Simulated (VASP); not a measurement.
# Fe (P6/mmm) in VASP: further runs

The runs below take Fe through single point, with revPBE.

Everything below comes from runs of VASP 6.6.1. Logs are shortened: lines on timing, memory, paths and dates and some standing lists are left out, and cuts for length are marked.

## 1. The cell of the first run

It takes space group P6/mmm (No. 191, hexagonal). Conventional cell: a = 3.879 Å, b = 3.879 Å, c = 2.438 Å, α = 90.00°, β = 90.00°, γ = 120.00°. Within 3.2 Å of Fe (site symmetry 6/mmm) lie 14 Fe at 2.44 to 2.55 Å. Within 3.0 Å of Fe (site symmetry -6m2) lie 11 Fe at 2.24 to 2.55 Å.

This isn't the form of Fe at room conditions, which is bcc.

## 2. Single point, revPBE (10.59 Å³/atom)

INCAR reads:

```
ALGO     = Normal         # electronic algorithm
EDIFF    = 1E-6           # SCF threshold, eV
ENCUT    = 520            # plane-wave cutoff, eV
GGA      = RE             # functional
ISIF     = 2              # what is computed and relaxed
ISMEAR   = -1             # smearing method
LASPH    = T              # aspherical terms in the spheres
LCHARG   = T              # write CHGCAR
LELF     = T              # ELF
LREAL    = F              # projectors in reciprocal space
LVHAR    = T            
LWAVE    = F              # write WAVECAR
NBANDS   = 19             # bands
NELM     = 60             # most SCF steps
PREC     = Accurate       # precision mode
SIGMA    = 0.1            # smearing width, eV
```

KPOINTS reads:

```
k-points
0
Gamma
  11 11 14
```

POSCAR reads:

```
Fe
1.0
    3.8786827639      0.0000000000      0.0000000000
   -1.9393413819      3.3590378067      0.0000000000
    0.0000000000      0.0000000000      2.4378897406
Fe
3
Direct
    0.0000000000      0.0000000000      0.0000000000
    0.3333333333      0.6666666667      0.5000000000
    0.6666666667      0.3333333333      0.5000000000
```

Potentials or basis: VASP PAW PBE potentials, release 64 (Fe).

Started as:

```sh
> cat potpaw_PBE.64/Fe/POTCAR > POTCAR
> mpirun -np 1 vasp_std > vasp.out
```

OUTCAR:

```text
EDIFF = 1E-6
   ENCUT = 520
   GGA = RE
   ISIF = 2
   ISMEAR = -1
   LASPH = T
   LREAL = F
   NELM = 60
   PREC = Accurate

 ion  position               nearest neighbor table
   1  0.000  0.000  0.000-   2 2.55   3 2.55   2 2.55   3 2.55   2 2.55   2 2.55   3 2.55   3 2.55
                             3 2.55   3 2.55   2 2.55   2 2.55
   2  0.333  0.667  0.500-   3 2.24   3 2.24   3 2.24   1 2.55   1 2.55   1 2.55   1 2.55   1 2.55
                             1 2.55
   3  0.667  0.333  0.500-   2 2.24   2 2.24   2 2.24   1 2.55   1 2.55   1 2.55   1 2.55   1 2.55
                             1 2.55

  LATTYP: Found a hexagonal cell.
 ALAT       =     3.8786827639
 C/A-ratio  =     0.6285354820

  Lattice vectors:

 A1 = (   3.8786827639,   0.0000000000,   0.0000000000)
 A2 = (  -1.9393413819,   3.3590378067,   0.0000000000)
 A3 = (   0.0000000000,   0.0000000000,   2.4378897406)

Analysis of symmetry for initial positions (statically):
=====================================================================
 Subroutine PRICEL returns:
 Original cell was already a primitive cell.

 Routine SETGRP: Setting up the symmetry group for a
 hexagonal supercell.

 Subroutine GETGRP returns: Found 24 space group operations
 (whereof 24 operations were pure point group operations)
 out of a pool of 24 trial point group operations.

The static configuration has the point symmetry D_6h.

Analysis of symmetry for dynamics (positions and initial velocities):
=====================================================================
 Subroutine PRICEL returns:
 Original cell was already a primitive cell.

 Routine SETGRP: Setting up the symmetry group for a
 hexagonal supercell.

 Subroutine GETGRP returns: Found 24 space group operations
 (whereof 24 operations were pure point group operations)
 out of a pool of 24 trial point group operations.

The dynamic configuration has the point symmetry D_6h.

 Subroutine INISYM returns: Found 24 space group operations
 (whereof 24 operations are pure point group operations),
 and found     1 'primitive' translations

----------------------------------------------------------------------------------------

                                     Primitive cell

  volume of cell :      31.7624

  direct lattice vectors                    reciprocal lattice vectors
     3.878682764  0.000000000  0.000000000     0.257819487  0.148852150  0.000000000
    -1.939341382  3.359037807  0.000000000     0.000000000  0.297704300  0.000000000
     0.000000000  0.000000000  2.437889741     0.000000000  0.000000000  0.410190823

  length of vectors
     3.878682764  3.878682764  2.437889741     0.297704300  0.297704300  0.410190823

  position of ions in fractional coordinates (direct lattice)
     0.000000000  0.000000000  0.000000000
     0.333333333  0.666666667  0.500000000
     0.666666667  0.333333333  0.500000000

  ion indices of the primitive-cell ions
   primitive index   ion index
                 1           1
                 2           2
                 3           3

----------------------------------------------------------------------------------------

 KPOINTS: k-points

Automatic generation of k-mesh.
 Grid dimensions read from file:
 generate k-points for:   11   11   14

 Generating k-lattice:

  Cartesian coordinates                     Fractional coordinates (reciprocal lattice)
     0.023438135  0.013532014  0.000000000     0.090909091 -0.000000000  0.000000000
     0.000000000  0.027064027  0.000000000     0.000000000  0.090909091  0.000000000
     0.000000000  0.000000000  0.029299345     0.000000000  0.000000000  0.071428571

  Length of vectors
     0.027064027  0.027064027  0.029299345

  Shift w.r.t. Gamma in fractional coordinates (k-lattice)
     0.000000000  0.000000000  0.000000000

 Subroutine IBZKPT returns following result:
 ===========================================

 Found    128 irreducible k-points:

 Following reciprocal coordinates:
            Coordinates               Weight
  0.000000  0.000000  0.000000      1.000000
  0.090909  0.000000  0.000000      6.000000
  0.181818  0.000000  0.000000      6.000000
  0.272727  0.000000  0.000000      6.000000
  0.363636  0.000000  0.000000      6.000000
  0.454545 -0.000000  0.000000      6.000000
[... 16 lines left out ...]
  0.090909  0.090909  0.071429     12.000000
  0.181818  0.090909  0.071429     24.000000
 [... further k-points ...]
   k-points           NKPTS =    128   k-points in BZ     NKDIM =    128   number of bands    NBANDS=     19
   number of dos      NEDOS =    301   number of ions     NIONS =      3
   total plane-waves  NPLWV =  16200
   dimension x,y,z NGX =    30 NGY =   30 NGZ =   18
   dimension x,y,z NGXF=    60 NGYF=   60 NGZF=   36
   ions per type =               3
   NGX,Y,Z   is equivalent  to a cutoff of  12.86, 12.86, 12.27 a.u.
   NGXF,Y,Z  is equivalent  to a cutoff of  25.72, 25.72, 24.55 a.u.
 SYSTEM =  unknown system
   PREC   = accura    normal or accurate (medium, high low for compatibility)
   ISTART =      0    job   : 0-new  1-cont  2-samecut
   ICHARG =      2    charge: 1-file 2-atom 10-const
   ISPIN  =      1    spin polarized calculation?
   LNONCOLLINEAR =      F non collinear calculations
   LSORBIT =      F    spin-orbit coupling
   LASPH  =      T    aspherical Exc in radial PAW
   ENCUT  =  520.0 eV  38.22 Ry    6.18 a.u.   7.21  7.21  4.53*2*pi/ulx,y,z
   NELM   =     60;   NELMIN=  2; NELMDL= -5     # of ELM steps
   EDIFF  = 0.1E-05   stopping-criterion for ELM
   LREAL  =      F    real-space projection
   EDIFFG = 0.1E-04   stopping-criterion for IOM
   NSW    =      0    number of steps for IOM
   IBRION =     -1    ionic relax: 0-MD 1-quasi-New 2-CG
   NFREE  =      0    steps in history (QN), initial steepest desc. (CG)
   ISIF   =      2    stress and relaxation
   ISYM   =      2    0-nonsym 1-usesym 2-fastsym
   POTIM  = 0.5000    time-step for ionic-motion
   TEBEG  =    0.0;   TEEND  =   0.0 temperature during run
   PSTRESS=    0.0 pullay stress
   NELECT =      24.0000    total number of electrons
   NUPDOWN=      -1.0000    fix difference up-down
   EMIN   =  10.00;   EMAX   =-10.00  energy-range for DOS
   EFERMI =   0.00;   METHOD = LEGACY
   ISMEAR =    -1;   SIGMA  =   0.10  broadening in eV -4-tet -1-fermi 0-gaus
   EFERMI_NEDOS =   21; number of points for ismear=-14 and -15
   IALGO  =     38    algorithm
   IMIX   =      4    mixing-type and parameters
     AMIX     =   0.40;   BMIX     =  1.00
     AMIX_MAG =   1.60;   BMIX_MAG =  1.00
  volume/ion in A,a.u.               =      10.59        71.45
  Fermi-wavevector in a.u.,A,eV,Ry     =   1.491103  2.817775 30.251013  2.223387
  Thomas-Fermi vector in A             =   2.603800
   LORBIT       =      0    0 simple, 1 ext, 2 COOP (PROOUT), +10 PAW based schemes
   GGA     = RE    functional components
   LHFCALC =     F    Hartree Fock is set to
   AEXX    =    0.0000 exact exchange contribution
   IVDW    =     0    specifies the selected vdW correction
   LEPSILON=     F    determine dielectric tensor
   LRPA    =     F    only Hartree local field effects (RPA)
 non-spin polarized calculation
  energy-cutoff  :      520.00
  volume of cell :       31.76
 maximum number of plane-waves:       903
 NGX is ok and might be reduce to    30
   NGX = 15   NGY = 15   NGZ =  9

 number of electron      24.0000002 magnetization

 Free energy of the ion-electron system (eV)
  ---------------------------------------------------
  ext. energy  EPLUGINS =         0.00000000
  ---------------------------------------------------
  free energy    TOTEN  =       -22.72487814 eV

  energy without entropy =      -22.54093754  energy(sigma->0) =      -22.63290784

 E-fermi :   6.6944     XC(G=0): -13.4956

 val. band max:        6.6852848752   @ k =   0.1818   0.0909   0.5000
 cond. band min:       6.6991398195   @ k =   0.1818   0.0909   0.0714
 fundamental gap:      0.0138549442
 Fermi energy:         6.6943831624

 k-point     1 :       0.0000    0.0000    0.0000
  band No.  band energies     occupation
      1      -2.1020      2.00000
      2       2.4305      2.00000
      3       3.9204      2.00000
      4       3.9204      2.00000
      5       3.9590      2.00000
      6       3.9590      2.00000
[... 11 lines left out ...]
     18      14.4608      0.00000
     19      14.4629      0.00000

 k-point     2 :       0.0909    0.0000    0.0000
  band No.  band energies     occupation
      1      -1.9783      2.00000
      2       2.4556      2.00000
      3       3.5376      2.00000
      4       3.7056      2.00000
      5       4.0199      2.00000
      6       4.3036      2.00000
[... 11 lines left out ...]
     18      13.0001      0.00000
     19      15.3993      0.00000

 k-point     3 :       0.1818    0.0000    0.0000
  band No.  band energies     occupation
      1      -1.6141      2.00000
      2       2.4712      2.00000
      3       3.1235      2.00000
      4       3.5948      2.00000
      5       3.7506      2.00000
      6       4.5789      2.00000
[... 11 lines left out ...]
     18      11.6262      0.00000
     19      15.4893      0.00000

 k-point     4 :       0.2727    0.0000    0.0000
  band No.  band energies     occupation
      1      -1.0314      2.00000
      2       2.2800      2.00000
      3       2.8812      2.00000
      4       3.4437      2.00000
      5       3.5908      2.00000
      6       4.4941      2.00000
[... 11 lines left out ...]
     18      10.3411      0.00000
     19      15.4335      0.00000

 k-point     5 :       0.3636    0.0000    0.0000
  band No.  band energies     occupation
      1      -0.2706      2.00000
      2       1.9706      2.00000
      3       2.4032      2.00000
      4       3.4939      2.00000
      5       3.6632      2.00000
      6       4.3059      2.00000
[... 11 lines left out ...]
     18       9.1512      0.00000
     19      15.3925      0.00000

 k-point     6 :       0.4545   -0.0000    0.0000
  band No.  band energies     occupation
      1       0.5965      2.00000
      2       1.4786      2.00000
      3       1.9415      2.00000
      4       3.7485      2.00000
      5       3.7539      2.00000
      6       4.0463      2.00000
[... 11 lines left out ...]
     18       8.0735      0.00000
     19      15.3751      0.00000

 k-point     7 :       0.0909    0.0909    0.0000
  band No.  band energies     occupation
      1      -1.7344      2.00000
      2       2.4797      2.00000
      3       3.3080      2.00000
      4       3.3761      2.00000
      5       4.1569      2.00000
      6       4.3363      2.00000
[... 11 lines left out ...]
     18      11.7194      0.00000
     19      16.2202      0.00000

 k-point     8 :       0.1818    0.0909    0.0000
  band No.  band energies     occupation
      1      -1.2616      2.00000
      2       2.3896      2.00000
      3       2.9452      2.00000
      4       3.2719      2.00000
      5       3.9814      2.00000
      6       4.5092      2.00000
[... 256 lines left out ...]
 k-point    20 :       0.2727    0.0000    0.0714
  band No.  band energies     occupation
      1      -0.8989      2.00000
      2       2.3653      2.00000
      3       2.9446      2.00000
      4       3.4289      2.00000
      5       3.5681      2.00000
      6       4.5659      2.00000
[... 11 lines left out ...]
     18      10.5690      0.00000
     19      15.4521      0.00000

 k-point    21 :       0.3636    0.0000    0.0714
  band No.  band energies     occupation
      1      -0.1470      2.00000
      2       2.0587      2.00000
      3       2.4775      2.00000
      4       3.5104      2.00000
      5       3.6485      2.00000
      6       4.3696      2.00000
[... 11 lines left out ...]
     18       9.4597      0.00000
     19      15.4022      0.00000

 k-point    22 :       0.4545   -0.0000    0.0714
  band No.  band energies     occupation
      1       0.7086      2.00000
      2       1.5791      2.00000
      3       2.0202      2.00000
      4       3.7366      2.00000
      5       3.7875      2.00000
      6       4.0999      2.00000
[... 11 lines left out ...]
     18       8.5759      0.00000
     19      15.3813      0.00000

 k-point    23 :       0.0909    0.0909    0.0714
  band No.  band energies     occupation
      1      -1.5946      2.00000
      2       2.5774      2.00000
      3       3.2983      2.00000
      4       3.3480      2.00000
      5       4.1425      2.00000
      6       4.2191      2.00000
[... 11 lines left out ...]
     18      11.8674      0.00000
     19      16.2978      0.00000

 k-point    24 :       0.1818    0.0909    0.0714
  band No.  band energies     occupation
      1      -1.1266      2.00000
      2       2.4828      2.00000
      3       2.9788      2.00000
      4       3.2646      2.00000
      5       3.9690      2.00000
      6       4.4879      2.00000
[... 11 lines left out ...]
     18      10.7426      0.00000
     19      16.1179      0.00000

 [... further k-points ...]

------------------------ aborting loop because EDIFF is reached ----------------------------------------

  FORCE on cell =-STRESS in cart. coord.  units (eV):
  Direction    XX          YY          ZZ          XY          YZ          ZX
  --------------------------------------------------------------------------------------
  -------------------------------------------------------------------------------------
  Total       -0.0775397     -0.0775397     -0.1282739     -0.0000000      0.0000000      0.0000000
  in kB       -3.9113045     -3.9113045     -6.4704655     -0.0000000      0.0000000      0.0000000
  external PRESSURE =      -4.7643581 kB  Pullay stress =       0.0000000 kB

 VOLUME and BASIS-vectors are now :
 -----------------------------------------------------------------------------
  energy-cutoff  :      520.00
  volume of cell :       31.76
      direct lattice vectors                 reciprocal lattice vectors
     3.878682764  0.000000000  0.000000000     0.257819487  0.148852150  0.000000000
    -1.939341382  3.359037807  0.000000000     0.000000000  0.297704300  0.000000000
     0.000000000  0.000000000  2.437889741     0.000000000  0.000000000  0.410190823

 POSITION                                       TOTAL-FORCE (eV/Angst)
 -----------------------------------------------------------------------------------
      0.00000      0.00000      0.00000        -0.000000      0.000000      0.000000
     -0.00000      2.23936      1.21894         0.000000     -0.000000      0.000000
      1.93934      1.11968      1.21894        -0.000000      0.000000     -0.000000
 -----------------------------------------------------------------------------------
    total drift:                               -0.000000      0.000000      0.000000

  FREE ENERGIE OF THE ION-ELECTRON SYSTEM (eV)
  ---------------------------------------------------
  free  energy   TOTEN  =       -22.7248781370 eV

  energy  without entropy=      -22.5409375393  energy(sigma->0) =      -22.63290784
```

Run time: 98 s. Hardware: 1 thread of Intel Xeon 8259CL, shared host; peak memory 0.19 GiB.

What came out:

- Free energy: -22.7249 eV
- Pressure: -0.5 GPa
- Band gap on the k mesh: zero (bands 12 and 13 overlap by 1.44 eV)

Caveat: the PAW data sets were made with another functional, which shifts forces and pressure a little; the run has no spin polarisation. Spin polarisation is off, so any magnetic state and its effect on volume and gap are missing.

## 3. Single point, revPBE (11.01 Å³/atom)

This run uses another cell than the first one, of 11.01 Å³/atom.

INCAR reads:

```
SYSTEM = Fe
ALGO     = Normal         ! electronic algorithm
EDIFF    = 1E-7           ! SCF threshold, eV
ENCUT    = 520            ! plane-wave cutoff, eV
GGA      = RE             ! functional
ISIF     = 2              ! what is computed and relaxed
ISMEAR   = -1             ! smearing method
LASPH    = .True.         ! aspherical terms in the spheres
LCHARG   = .False.        ! write CHGCAR
LREAL    = .False.        ! projectors in reciprocal space
LWAVE    = .False.        ! write WAVECAR
NBANDS   = 19             ! bands
NELM     = 60             ! most SCF steps
PREC     = Accurate       ! precision mode
SIGMA    = 0.1            ! smearing width, eV
```

KPOINTS reads:

```
k-points
0
Gamma
  11 11 14
  0 0 0
```

POSCAR reads:

```
Fe
1.0
    3.9297239166      0.0000000000      0.0000000000
   -1.9648619583      3.4032407417      0.0000000000
    0.0000000000      0.0000000000      2.4699709162
Fe
3
Direct
    0.0000000000      0.0000000000      0.0000000000
    0.3333333333      0.6666666667      0.5000000000
    0.6666666667      0.3333333333      0.5000000000
```

Potentials or basis: VASP PAW PBE potentials, release 64 (Fe).

Started as:

```sh
> cat potpaw_PBE.64/Fe/POTCAR > POTCAR
> mpirun -np 1 vasp_std > vasp.out
```

Wall time 1.9 min (1 thread of Intel Xeon 8259CL, shared host); peak memory 0.19 GiB.

Results (log left out):

| Property | Result |
| --- | --- |
| Free energy | -22.6819 eV |
| Pressure | -9.8 GPa |
| Band gap on the k mesh | zero (bands 12 and 13 overlap by 1.36 eV) |

Stress tensor (GPa, compression positive):
```
-10.01   0.00   0.00
  0.00 -10.01   0.00
  0.00   0.00  -9.37
```

Levels at points of the mesh, in eV from the Fermi level:
| k point | band 9 | band 10 | band 11 | band 12 | band 13 | band 14 | band 15 | band 16 |
| --- | --- | --- | --- | --- | --- | --- | --- | --- |
| (0.00, 0.00, 0.00) | -1.21 | -1.21 | -0.78 | -0.78 | -0.70 | -0.70 | 0.87 | 0.87 |
| (0.00, 0.00, 0.50) | -1.17 | -1.17 | 0.38 | 0.39 | 0.70 | 0.70 | 1.28 | 2.05 |

Caveat: the cell stands under tension; the PAW data sets were made with another functional, which shifts forces and pressure a little; the run has no spin polarisation.
